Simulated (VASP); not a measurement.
# ZrSeS in VASP: single point with PBE+D3(BJ)

Aim: the single point of ZrSeS with PBE+D3(BJ).

All numbers are computed with VASP 6.6.1; they aren't measurements. Logs are shortened: lines on timing, memory, paths and dates and some standing lists are left out, and cuts for length are marked.

### 1 The cell of the first run

The cell holds a slab with vacuum, 3 atoms: a = 3.702 Å, b = 3.702 Å, c = 23.596 Å, α = 90.00°, β = 90.00°, γ = 120.00°.

### 2 Single point, PBE+D3(BJ)

INCAR reads:

```
SYSTEM = ZrSeS
ALGO     = Normal         ! electronic algorithm
DIPOL    = 0.5 0.5 0.257
EDIFF    = 1E-6           ! SCF threshold, eV
ENCUT    = 400            ! plane-wave cutoff, eV
GGA      = PE             ! functional
GGA_COMPAT= .False.      
IDIPOL   = 3            
ISIF     = 2              ! what is computed and relaxed
ISMEAR   = 0              ! smearing method
IVDW     = 12             ! dispersion correction
LASPH    = .True.         ! aspherical terms in the spheres
LCHARG   = .True.         ! write CHGCAR
LDIPOL   = .True.       
LELF     = .True.         ! ELF
LREAL    = .False.        ! projectors in reciprocal space
LVACPOTAV= .True.       
LVHAR    = .True.       
LWAVE    = .False.        ! write WAVECAR
NBANDS   = 19             ! bands
NELM     = 120            ! most SCF steps
NELMDL   = -8           
PREC     = Accurate       ! precision mode
SIGMA    = 0.05           ! smearing width, eV
```

KPOINTS reads:

```
k-points
0
Gamma
  9 9 1
  0 0 0
```

POSCAR reads:

```
ZrSeS
1.0
    3.7015345146      0.0000000000      0.0000000000
   -1.8507672573      3.2056229226      0.0000000000
    0.0000000000      0.0000000000     23.5961119689
Zr S Se
1 1 1
Direct
    0.0000000000      0.0000000000      0.2605226727
    0.3333333333      0.6666666667      0.3198855809
    0.6666666667      0.3333333333      0.1907093849
```

Potentials or basis: VASP PAW PBE potentials, release 64 (Zr_sv, S, Se).

Launch:

```bash
$ cat potpaw_PBE.64/Zr_sv/POTCAR potpaw_PBE.64/S/POTCAR potpaw_PBE.64/Se/POTCAR > POTCAR
$ mpirun -np 1 vasp_std > vasp.out
```

OUTCAR:

```text
SYSTEM = ZrSeS
   EDIFF = 1E-6
   ENCUT = 400
   GGA = PE
   ISIF = 2
   ISMEAR = 0
   IVDW = 12
   LASPH = .True.
   LREAL = .False.
   NELM = 120
   NELMDL = -8
   PREC = Accurate
 IVDW          = 12

 ion  position               nearest neighbor table
   1  0.000  0.000  0.261-   2 2.56   2 2.56   2 2.56   3 2.70   3 2.70   3 2.70
   2  0.333  0.667  0.320-   1 2.56   1 2.56   1 2.56
   3  0.667  0.333  0.191-   1 2.70   1 2.70   1 2.70

  LATTYP: Found a hexagonal cell.
 ALAT       =     3.7015345146
 C/A-ratio  =     6.3746837631

  Lattice vectors:

 A1 = (   3.7015345146,   0.0000000000,   0.0000000000)
 A2 = (  -1.8507672573,   3.2056229226,   0.0000000000)
 A3 = (   0.0000000000,   0.0000000000,  23.5961119689)

Analysis of symmetry for initial positions (statically):
=====================================================================
 Subroutine PRICEL returns:
 Original cell was already a primitive cell.

 Routine SETGRP: Setting up the symmetry group for a
 hexagonal supercell.

 Subroutine GETGRP returns: Found  6 space group operations
 (whereof  6 operations were pure point group operations)
 out of a pool of 24 trial point group operations.

The static configuration has the point symmetry C_3v.

Analysis of symmetry for dynamics (positions and initial velocities):
=====================================================================
 Subroutine PRICEL returns:
 Original cell was already a primitive cell.

 Routine SETGRP: Setting up the symmetry group for a
 hexagonal supercell.

 Subroutine GETGRP returns: Found  6 space group operations
 (whereof  6 operations were pure point group operations)
 out of a pool of 24 trial point group operations.

The dynamic configuration has the point symmetry C_3v.

 Subroutine INISYM returns: Found  6 space group operations
 (whereof  6 operations are pure point group operations),
 and found     1 'primitive' translations

----------------------------------------------------------------------------------------

                                     Primitive cell

  volume of cell :     279.9849

  direct lattice vectors                    reciprocal lattice vectors
     3.701534515  0.000000000  0.000000000     0.270158227  0.155975925  0.000000000
    -1.850767257  3.205622923  0.000000000     0.000000000  0.311951850  0.000000000
     0.000000000  0.000000000 23.596111969     0.000000000  0.000000000  0.042379863

  length of vectors
     3.701534515  3.701534515 23.596111969     0.311951850  0.311951850  0.042379863

  position of ions in fractional coordinates (direct lattice)
     0.000000000  0.000000000  0.260522673
     0.333333333  0.666666667  0.319885581
     0.666666667  0.333333333  0.190709385

  ion indices of the primitive-cell ions
   primitive index   ion index
                 1           1
                 2           2
                 3           3

----------------------------------------------------------------------------------------

 KPOINTS: k-points

Automatic generation of k-mesh.
 Grid dimensions read from file:
 generate k-points for:    9    9    1

 Generating k-lattice:

  Cartesian coordinates                     Fractional coordinates (reciprocal lattice)
     0.030017581  0.017330658  0.000000000     0.111111111 -0.000000000  0.000000000
     0.000000000  0.034661317  0.000000000     0.000000000  0.111111111  0.000000000
     0.000000000  0.000000000  0.042379863     0.000000000  0.000000000  1.000000000

  Length of vectors
     0.034661317  0.034661317  0.042379863

  Shift w.r.t. Gamma in fractional coordinates (k-lattice)
     0.000000000  0.000000000  0.000000000

 Subroutine IBZKPT returns following result:
 ===========================================

 Found     12 irreducible k-points:

 Following reciprocal coordinates:
            Coordinates               Weight
  0.000000  0.000000  0.000000      1.000000
  0.111111  0.000000  0.000000      6.000000
  0.222222  0.000000  0.000000      6.000000
  0.333333  0.000000  0.000000      6.000000
  0.444444  0.000000  0.000000      6.000000
  0.111111  0.111111  0.000000      6.000000
  0.222222  0.111111  0.000000     12.000000
  0.333333  0.111111  0.000000     12.000000
  0.444444  0.111111  0.000000      6.000000
  0.222222  0.222222  0.000000      6.000000
  0.333333  0.222222  0.000000     12.000000
  0.333333  0.333333  0.000000      2.000000
   k-points           NKPTS =     12   k-points in BZ     NKDIM =     12   number of bands    NBANDS=     19
   number of dos      NEDOS =    301   number of ions     NIONS =      3
   total plane-waves  NPLWV =  92160
   dimension x,y,z NGX =    24 NGY =   24 NGZ =  160
   dimension x,y,z NGXF=    48 NGYF=   48 NGZF=  320
   ions per type =               1   1   1
   NGX,Y,Z   is equivalent  to a cutoff of  10.78, 10.78, 11.27 a.u.
   NGXF,Y,Z  is equivalent  to a cutoff of  21.56, 21.56, 22.55 a.u.
 SYSTEM =  ZrSeS
   PREC   = accura    normal or accurate (medium, high low for compatibility)
   ISTART =      0    job   : 0-new  1-cont  2-samecut
   ICHARG =      2    charge: 1-file 2-atom 10-const
   ISPIN  =      1    spin polarized calculation?
   LNONCOLLINEAR =      F non collinear calculations
   LSORBIT =      F    spin-orbit coupling
   LASPH  =      T    aspherical Exc in radial PAW
   ENCUT  =  400.0 eV  29.40 Ry    5.42 a.u.   6.04  6.04 38.48*2*pi/ulx,y,z
   NELM   =    120;   NELMIN=  2; NELMDL= -8     # of ELM steps
   EDIFF  = 0.1E-05   stopping-criterion for ELM
   LREAL  =      F    real-space projection
   EDIFFG = 0.1E-04   stopping-criterion for IOM
   NSW    =      0    number of steps for IOM
   IBRION =     -1    ionic relax: 0-MD 1-quasi-New 2-CG
   NFREE  =      0    steps in history (QN), initial steepest desc. (CG)
   ISIF   =      2    stress and relaxation
   ISYM   =      2    0-nonsym 1-usesym 2-fastsym
   POTIM  = 0.5000    time-step for ionic-motion
   TEBEG  =    0.0;   TEEND  =   0.0 temperature during run
   PSTRESS=    0.0 pullay stress
   NELECT =      24.0000    total number of electrons
   NUPDOWN=      -1.0000    fix difference up-down
   EMIN   =  10.00;   EMAX   =-10.00  energy-range for DOS
   EFERMI =   0.00;   METHOD = LEGACY
   ISMEAR =     0;   SIGMA  =   0.05  broadening in eV -4-tet -1-fermi 0-gaus
   EFERMI_NEDOS =   21; number of points for ismear=-14 and -15
   IALGO  =     38    algorithm
   IMIX   =      4    mixing-type and parameters
     AMIX     =   0.40;   BMIX     =  1.00
     AMIX_MAG =   1.60;   BMIX_MAG =  1.00
  volume/ion in A,a.u.               =      93.33       629.81
  Fermi-wavevector in a.u.,A,eV,Ry     =   0.721828  1.364057  7.089119  0.521036
  Thomas-Fermi vector in A             =   1.811635
   LORBIT       =      0    0 simple, 1 ext, 2 COOP (PROOUT), +10 PAW based schemes
   GGA     = PE    functional components
   LHFCALC =     F    Hartree Fock is set to
   AEXX    =    0.0000 exact exchange contribution
   IVDW    =    12    specifies the selected vdW correction
   LEPSILON=     F    determine dielectric tensor
   LRPA    =     F    only Hartree local field effects (RPA)
 non-spin polarized calculation
 Gauss-broadening in eV      SIGMA  =   0.05
  energy-cutoff  :      400.00
  volume of cell :      279.98
 maximum number of plane-waves:      5160
   NGX = 13   NGY = 13   NGZ = 77

 dipolmoment           0.000000      0.000000      0.000967 electrons x Angstroem

 number of electron      24.0000000 magnetization

 dipolmoment           0.000000      0.000000     -0.002671 electrons x Angstroem

 Free energy of the ion-electron system (eV)
  ---------------------------------------------------
  ext. energy  EPLUGINS =         0.00000000
  ---------------------------------------------------
  free energy    TOTEN  =       -20.50948740 eV

  energy without entropy =      -20.50948740  energy(sigma->0) =      -20.50948740

 E-fermi :  -2.8197     XC(G=0):  -2.8860

 val. band max:       -3.1089164660   @ k =   0.0000   0.0000   0.0000
 cond. band min:      -2.4640528315   @ k =   0.4444   0.0000   0.0000
 fundamental gap:      0.6448636345
 Fermi energy:        -2.8197113386

 k-point     1 :       0.0000    0.0000    0.0000
  band No.  band energies     occupation
      1     -52.4006      2.00000
      2     -30.4580      2.00000
      3     -30.3247      2.00000
      4     -30.3247      2.00000
      5     -16.0111      2.00000
      6     -15.0042      2.00000
[... 11 lines left out ...]
     18       1.7022      0.00000
     19       2.3149      0.00000

 k-point     2 :       0.1111    0.0000    0.0000
  band No.  band energies     occupation
      1     -52.3986      2.00000
      2     -30.4518      2.00000
      3     -30.3529      2.00000
      4     -30.3308      2.00000
      5     -15.8933      2.00000
      6     -15.0069      2.00000
[... 11 lines left out ...]
     18       2.0934      0.00000
     19       2.5469      0.00000

 k-point     3 :       0.2222    0.0000    0.0000
  band No.  band energies     occupation
      1     -52.3937      2.00000
      2     -30.4376      2.00000
      3     -30.4216      2.00000
      4     -30.3460      2.00000
      5     -15.5879      2.00000
      6     -15.0062      2.00000
[... 11 lines left out ...]
     18       2.8245      0.00000
     19       3.1286      0.00000

 k-point     4 :       0.3333    0.0000    0.0000
  band No.  band energies     occupation
      1     -52.3880      2.00000
      2     -30.5029      2.00000
      3     -30.4168      2.00000
      4     -30.3633      2.00000
      5     -15.2781      2.00000
      6     -14.9334      2.00000
[... 143 lines left out ...]
     18       4.0263      0.00000
     19       4.1906      0.00000

 k-point    11 :       0.3333    0.2222    0.0000
  band No.  band energies     occupation
      1     -52.3827      2.00000
      2     -30.5229      2.00000
      3     -30.4336      2.00000
      4     -30.4000      2.00000
      5     -15.0367      2.00000
      6     -14.7845      2.00000
[... 11 lines left out ...]
     18       4.1767      0.00000
     19       4.4659      0.00000

 k-point    12 :       0.3333    0.3333    0.0000
  band No.  band energies     occupation
      1     -52.3817      2.00000
      2     -30.4917      2.00000
      3     -30.4815      2.00000
      4     -30.3973      2.00000
      5     -14.9759      2.00000
      6     -14.7724      2.00000
[... 11 lines left out ...]
     18       4.6075      0.00000
     19       5.0207      0.00000

------------------------ aborting loop because EDIFF is reached ----------------------------------------

 Edisp (eV)   -0.77839

 E8    (eV) :    -0.3637

  FORCE on cell =-STRESS in cart. coord.  units (eV):
  Direction    XX          YY          ZZ          XY          YZ          ZX
  --------------------------------------------------------------------------------------
  -------------------------------------------------------------------------------------
  Total      -0.00890    -0.00890    -0.00008    -0.00000    -0.00000    -0.00000
  in kB      -0.05093    -0.05093    -0.00045    -0.00000    -0.00000    -0.00000
  external pressure =       -0.03 kB  Pullay stress =        0.00 kB

 VOLUME and BASIS-vectors are now :
 -----------------------------------------------------------------------------
  energy-cutoff  :      400.00
  volume of cell :      279.98
      direct lattice vectors                 reciprocal lattice vectors
     3.701534515  0.000000000  0.000000000     0.270158227  0.155975925  0.000000000
    -1.850767257  3.205622923  0.000000000     0.000000000  0.311951850  0.000000000
     0.000000000  0.000000000 23.596111969     0.000000000  0.000000000  0.042379863

 POSITION                                       TOTAL-FORCE (eV/Angst)
 -----------------------------------------------------------------------------------
      0.00000      0.00000      6.14732         0.000000      0.000000      0.007037
     -0.00000      2.13708      7.54806         0.000000     -0.000000      0.011429
      1.85077      1.06854      4.50000        -0.000000      0.000000     -0.018466
 -----------------------------------------------------------------------------------
    total drift:                               -0.000000     -0.000000     -0.000152

  FREE ENERGIE OF THE ION-ELECTRON SYSTEM (eV)
  ---------------------------------------------------
  free  energy   TOTEN  =       -21.2878768138 eV

  energy  without entropy=      -21.2878768138  energy(sigma->0) =      -21.28787681

 vacuum level on the upper side and lower side of the slab         2.650         2.691
```

Wall time 71 s (1 thread of Intel Xeon 8481C, shared host); peak memory 0.31 GiB.

Results:

- Free energy: -21.2879 eV
- Largest force: 0.018 eV/Å
- Band gap on the k mesh: 0.64 eV (least direct gap 1.24 eV)
- Dispersion energy per atom: -0.259 eV

Forces on the atoms (eV/Å):
```
Zr   0.000  0.000  0.007
S    0.000  0.000  0.011
Se   0.000  0.000 -0.018
```

Caveat: semilocal functionals underestimate gaps, and a narrow one can read as zero.
